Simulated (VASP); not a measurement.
# Zn (P6_3/mmc) in VASP: relaxation of cell and atoms with PBEsol

Aim: the relaxation of cell and atoms of Zn with PBEsol.

All numbers are computed with VASP 6.6.1; they aren't measurements. Logs are shortened: lines on timing, memory, paths and dates and some standing lists are left out, and cuts for length are marked.

## 1. The cell of the first run

The structure is hexagonal, space group P6_3/mmc (No. 194). Conventional cell: a = 2.391 Å, b = 2.391 Å, c = 7.813 Å, α = 90.00°, β = 90.00°, γ = 120.00°. Within 3.2 Å of Zn (site symmetry -3m) lie 12 Zn at 2.39 Å. Within 3.2 Å of Zn (site symmetry -6m2) lie 12 Zn at 2.39 Å.

## 2. Relaxation of cell and atoms, PBEsol

Input file INCAR:

```
PREC = Accurate
ENCUT = 600
EDIFF = 1E-7
ISMEAR = 0
SIGMA = 0.1
LREAL = F
LASPH = T
NELM = 100
ALGO = Fast
ISIF = 3
LWAVE = F
LCHARG = F
GGA = PS
IBRION = 2
NSW = 80
EDIFFG = -0.05
```

Input file KPOINTS:

```
regular mesh
0
Gamma
  12 12 4
```

Input file POSCAR:

```
Zn
1.0
    2.3905616439      0.0000000000      0.0000000000
   -1.1952808219      2.0702871129      0.0000000000
    0.0000000000      0.0000000000      7.8128805543
Zn
4
Direct
    0.0000000000      0.0000000000      0.0000000000
    0.3333333333      0.6666666667      0.2500000000
    0.0000000000      0.0000000000      0.5000000000
    0.6666666667      0.3333333333      0.7500000000
```

Potentials or basis: VASP PAW PBE potentials, release 64 (Zn).

Command:

```console
> cat potpaw_PBE.64/Zn/POTCAR > POTCAR
> mpirun -np 1 vasp_std > vasp.out
```

OUTCAR:

```text
PREC = Accurate
   ENCUT = 600
   EDIFF = 1E-7
   ISMEAR = 0
   LREAL = F
   LASPH = T
   NELM = 100
   ISIF = 3
   GGA = PS
   IBRION = 2
   NSW = 80
   EDIFFG = -0.05

 ion  position               nearest neighbor table
   1  0.000  0.000  0.000-   2 2.39   4 2.39   2 2.39   4 2.39   4 2.39   2 2.39
   2  0.333  0.667  0.250-   1 2.39   3 2.39   1 2.39   3 2.39   1 2.39   3 2.39
   3  0.000  0.000  0.500-   2 2.39   4 2.39   2 2.39   4 2.39   4 2.39   2 2.39
   4  0.667  0.333  0.750-   1 2.39   3 2.39   1 2.39   3 2.39   1 2.39   3 2.39

  LATTYP: Found a hexagonal cell.
 ALAT       =     2.3905616439
 C/A-ratio  =     3.2682196563

  Lattice vectors:

 A1 = (   2.3905616439,   0.0000000000,   0.0000000000)
 A2 = (  -1.1952808219,   2.0702871129,   0.0000000000)
 A3 = (   0.0000000000,   0.0000000000,   7.8128805543)

Analysis of symmetry for initial positions (statically):
=====================================================================
 Subroutine PRICEL returns:
 Original cell was already a primitive cell.

 Routine SETGRP: Setting up the symmetry group for a
 hexagonal supercell.

 Subroutine GETGRP returns: Found 24 space group operations
 (whereof 12 operations were pure point group operations)
 out of a pool of 24 trial point group operations.

The static configuration has the point symmetry D_3d.
 The point group associated with its full space group is D_6h.

Analysis of symmetry for dynamics (positions and initial velocities):
=====================================================================
 Subroutine PRICEL returns:
 Original cell was already a primitive cell.

 Routine SETGRP: Setting up the symmetry group for a
 hexagonal supercell.

 Subroutine GETGRP returns: Found 24 space group operations
 (whereof 12 operations were pure point group operations)
 out of a pool of 24 trial point group operations.

The dynamic configuration has the point symmetry D_3d.
 The point group associated with its full space group is D_6h.

 Subroutine INISYM returns: Found 24 space group operations
 (whereof 12 operations are pure point group operations),
 and found     1 'primitive' translations

----------------------------------------------------------------------------------------

                                     Primitive cell

  volume of cell :      38.6671

  direct lattice vectors                    reciprocal lattice vectors
     2.390561644  0.000000000  0.000000000     0.418311740  0.241512395  0.000000000
    -1.195280822  2.070287113  0.000000000     0.000000000  0.483024791  0.000000000
     0.000000000  0.000000000  7.812880554     0.000000000  0.000000000  0.127993765

  length of vectors
     2.390561644  2.390561644  7.812880554     0.483024791  0.483024791  0.127993765

  position of ions in fractional coordinates (direct lattice)
     0.000000000  0.000000000  0.000000000
     0.333333333  0.666666667  0.250000000
     0.000000000  0.000000000  0.500000000
     0.666666667  0.333333333  0.750000000

  ion indices of the primitive-cell ions
   primitive index   ion index
                 1           1
                 2           2
                 3           3
                 4           4

----------------------------------------------------------------------------------------

 KPOINTS: regular mesh

Automatic generation of k-mesh.
 Grid dimensions read from file:
 generate k-points for:   12   12    4

 Generating k-lattice:

  Cartesian coordinates                     Fractional coordinates (reciprocal lattice)
     0.034859312  0.020126033  0.000000000     0.083333333  0.000000000  0.000000000
     0.000000000  0.040252066  0.000000000     0.000000000  0.083333333  0.000000000
     0.000000000  0.000000000  0.031998441     0.000000000  0.000000000  0.250000000

  Length of vectors
     0.040252066  0.040252066  0.031998441

  Shift w.r.t. Gamma in fractional coordinates (k-lattice)
     0.000000000  0.000000000  0.000000000

 Subroutine IBZKPT returns following result:
 ===========================================

 Found     57 irreducible k-points:

 Following reciprocal coordinates:
            Coordinates               Weight
  0.000000  0.000000  0.000000      1.000000
  0.083333  0.000000  0.000000      6.000000
  0.166667  0.000000  0.000000      6.000000
  0.250000  0.000000  0.000000      6.000000
  0.333333  0.000000  0.000000      6.000000
  0.416667  0.000000  0.000000      6.000000
[... 16 lines left out ...]
  0.250000  0.000000  0.250000     12.000000
  0.333333  0.000000  0.250000     12.000000
 [... further k-points ...]
   k-points           NKPTS =     57   k-points in BZ     NKDIM =     57   number of bands    NBANDS=     28
   number of dos      NEDOS =    301   number of ions     NIONS =      4
   total plane-waves  NPLWV =  25600
   dimension x,y,z NGX =    20 NGY =   20 NGZ =   64
   dimension x,y,z NGXF=    40 NGYF=   40 NGZF=  128
   ions per type =               4
   NGX,Y,Z   is equivalent  to a cutoff of  13.91, 13.91, 13.62 a.u.
   NGXF,Y,Z  is equivalent  to a cutoff of  27.82, 27.82, 27.24 a.u.
 SYSTEM =  unknown system
   PREC   = accura    normal or accurate (medium, high low for compatibility)
   ISTART =      0    job   : 0-new  1-cont  2-samecut
   ICHARG =      2    charge: 1-file 2-atom 10-const
   ISPIN  =      1    spin polarized calculation?
   LNONCOLLINEAR =      F non collinear calculations
   LSORBIT =      F    spin-orbit coupling
   LASPH  =      T    aspherical Exc in radial PAW
   ENCUT  =  600.0 eV  44.10 Ry    6.64 a.u.   4.77  4.77 15.60*2*pi/ulx,y,z
   NELM   =    100;   NELMIN=  2; NELMDL= -5     # of ELM steps
   EDIFF  = 0.1E-06   stopping-criterion for ELM
   LREAL  =      F    real-space projection
   EDIFFG = -.5E-01   stopping-criterion for IOM
   NSW    =     80    number of steps for IOM
   IBRION =      2    ionic relax: 0-MD 1-quasi-New 2-CG
   NFREE  =      1    steps in history (QN), initial steepest desc. (CG)
   ISIF   =      3    stress and relaxation
   ISYM   =      2    0-nonsym 1-usesym 2-fastsym
   POTIM  = 0.5000    time-step for ionic-motion
   TEBEG  =    0.0;   TEEND  =   0.0 temperature during run
   PSTRESS=    0.0 pullay stress
   NELECT =      48.0000    total number of electrons
   NUPDOWN=      -1.0000    fix difference up-down
   EMIN   =  10.00;   EMAX   =-10.00  energy-range for DOS
   EFERMI =   0.00;   METHOD = LEGACY
   ISMEAR =     0;   SIGMA  =   0.10  broadening in eV -4-tet -1-fermi 0-gaus
   EFERMI_NEDOS =   21; number of points for ismear=-14 and -15
   IALGO  =     68    algorithm
   IMIX   =      4    mixing-type and parameters
     AMIX     =   0.40;   BMIX     =  1.00
     AMIX_MAG =   1.60;   BMIX_MAG =  1.00
  volume/ion in A,a.u.               =       9.67        65.23
  Fermi-wavevector in a.u.,A,eV,Ry     =   1.759441  3.324861 42.118632  3.095632
  Thomas-Fermi vector in A             =   2.828403
   LORBIT       =      0    0 simple, 1 ext, 2 COOP (PROOUT), +10 PAW based schemes
   GGA     = PS    functional components
   LHFCALC =     F    Hartree Fock is set to
   AEXX    =    0.0000 exact exchange contribution
   IVDW    =     0    specifies the selected vdW correction
   LEPSILON=     F    determine dielectric tensor
   LRPA    =     F    only Hartree local field effects (RPA)
 conjugate gradient relaxation of ions
 non-spin polarized calculation
 RMM-DIIS sequential band-by-band and
 Gauss-broadening in eV      SIGMA  =   0.10
  energy-cutoff  :      600.00
  volume of cell :       38.67
 maximum number of plane-waves:      1316
 NGX is ok and might be reduce to    20

--------------------------------------- Ionic step        1  -------------------------------------------

 number of electron      47.9999994 magnetization

 Free energy of the ion-electron system (eV)
  ---------------------------------------------------
  ext. energy  EPLUGINS =         0.00000000
  ---------------------------------------------------
  free energy    TOTEN  =        -2.93866988 eV

  energy without entropy =       -2.93702478  energy(sigma->0) =       -2.93784733

 E-fermi :   7.5980     XC(G=0): -14.3314

 val. band max:        7.4942216736   @ k =   0.3333   0.3333   0.2500
 cond. band min:       7.6084138188   @ k =   0.3333   0.0000   0.0000
 fundamental gap:      0.1141921452
 Fermi energy:         7.5979555047

 k-point     1 :       0.0000    0.0000    0.0000
  band No.  band energies     occupation
      1      -7.7435      2.00000
      2      -5.4460      2.00000
      3      -5.4273      2.00000
      4      -4.1859      2.00000
      5      -2.4722      2.00000
      6      -2.4426      2.00000
[... 810 lines left out ...]
--------------------------------------- Ionic step        3  -------------------------------------------

 number of electron      47.9999989 magnetization

------------------------ aborting loop EDIFF was not reached (unconverged)  ----------------------------

  FORCE on cell =-STRESS in cart. coord.  units (eV):
  Direction    XX          YY          ZZ          XY          YZ          ZX
  --------------------------------------------------------------------------------------
  -------------------------------------------------------------------------------------
  Total       13.7031144     13.7031144     11.9943578      0.0000000      0.0000000      0.0000000
  in kB      390.9241618    390.9241618    342.1765408      0.0000000      0.0000000      0.0000000
  external PRESSURE =     374.6749548 kB  Pullay stress =       0.0000000 kB
[... 19 lines left out ...]
  FREE ENERGIE OF THE ION-ELECTRON SYSTEM (eV)
  ---------------------------------------------------
  free  energy   TOTEN  =        41.6315409624 eV

  energy  without entropy=       41.6375853257  energy(sigma->0) =       41.63456314

[... ionic steps 4 to 9 ...]

--------------------------------------- Ionic step       10  -------------------------------------------

 number of electron      48.0000016 magnetization

------------------------ aborting loop because EDIFF is reached ----------------------------------------
[... 71 lines left out ...]
--------------------------------------- Ionic step       12  -------------------------------------------

 number of electron      48.0000036 magnetization

 Free energy of the ion-electron system (eV)
  ---------------------------------------------------
  ext. energy  EPLUGINS =         0.00000000
  ---------------------------------------------------
  free energy    TOTEN  =        -6.25431132 eV

  energy without entropy =       -6.25079811  energy(sigma->0) =       -6.25255471

 E-fermi :   3.5511     XC(G=0): -12.1540

 val. band max:        3.5460269509   @ k =   0.1667   0.1667   0.0000
 cond. band min:       3.5590733008   @ k =   0.4167   0.1667   0.0000
 fundamental gap:      0.0130463499
 Fermi energy:         3.5510717263

 k-point     1 :       0.0000    0.0000    0.0000
  band No.  band energies     occupation
      1      -7.5327      2.00000
      2      -5.7200      2.00000
      3      -5.7113      2.00000
      4      -5.1859      2.00000
      5      -4.3527      2.00000
      6      -4.3527      2.00000
[... 766 lines left out ...]
  FREE ENERGIE OF THE ION-ELECTRON SYSTEM (eV)
  ---------------------------------------------------
  free  energy   TOTEN  =        -6.2543113165 eV

  energy  without entropy=       -6.2507981105  energy(sigma->0) =       -6.25255471

 reached required accuracy - stopping structural energy minimisation
```

Run time: 15 min. Hardware: 1 thread of Intel Xeon 6975P-C (Granite Rapids), shared host; peak memory 0.22 GiB.

Results:

* Free energy: -6.2543 eV
* Relaxed volume: 14.00 Å³/atom
* Relaxed cell: a = 2.730 Å, b = 2.730 Å, c = 8.676 Å, α = 90.00°, β = 90.00°, γ = 120.00°
* Space group after relaxing (to 0.1 Å): P6_3/mmc (No. 194)
* Pressure after relaxing: 0.4 GPa
* Band gap on the k mesh: zero (bands 24 and 25 overlap by 2.55 eV)

Final structure:
```yaml
crystal:
  lattice:
    - [2.73039, 0.00000, 0.00000]
    - [-1.36519, 2.36459, 0.00000]
    - [0.00000, 0.00000, 8.67581]
  atoms:
    - { symbol: Zn, position: [0.00000, 0.00000, 0.00000] }
    - { symbol: Zn, position: [0.33333, 0.66667, 0.25000] }
    - { symbol: Zn, position: [0.00000, 0.00000, 0.50000] }
    - { symbol: Zn, position: [0.66667, 0.33333, 0.75000] }
```

Caveat: the volume moved by over 15 % at a fixed basis, so the end points are rough; the PAW data sets were made with another functional, which shifts forces and pressure a little.
